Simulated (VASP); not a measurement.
Here is a VASP 6.6.1 calculation.

INCAR

```
ALGO     = Normal         # electronic algorithm
EDIFF    = 1E-6           # SCF threshold, eV
ENCUT    = 600            # plane-wave cutoff, eV
GGA      = PE             # functional
GGA_COMPAT= False        
ISIF     = 2              # what is computed and relaxed
ISMEAR   = 0              # smearing method
LASPH    = True           # aspherical terms in the spheres
LCHARG   = False          # write CHGCAR
LREAL    = False          # projectors in reciprocal space
LWAVE    = False          # write WAVECAR
NBANDS   = 12             # bands
NELM     = 120            # most SCF steps
PREC     = Accurate       # precision mode
SIGMA    = 0.1            # smearing width, eV
```

File KPOINTS:

```
k-points
0
Gamma
  20 20 20
```

Contents of POSCAR:

```
Cu
1.0
    0.0000000000      1.8146843321      1.8146843321
    1.8146843321      0.0000000000      1.8146843321
    1.8146843321      1.8146843321      0.0000000000
Cu
1
Direct
    0.0000000000      0.0000000000      0.0000000000
```

Potentials or basis: VASP PAW PBE potentials, release 64 (Cu).

Run with:

```bash
$ cat potpaw_PBE.64/Cu/POTCAR > POTCAR
$ mpirun -np 1 vasp_std > vasp.out
```

Predict the pressure.

0.7 GPa.

Estimate the band gap on the k mesh.

zero (an odd number of electrons rules out a gap without spin polarisation).

The PBE single point behind this took 26 s on one MPI rank of Intel Xeon 8481C. The host was shared, so the time is rough.
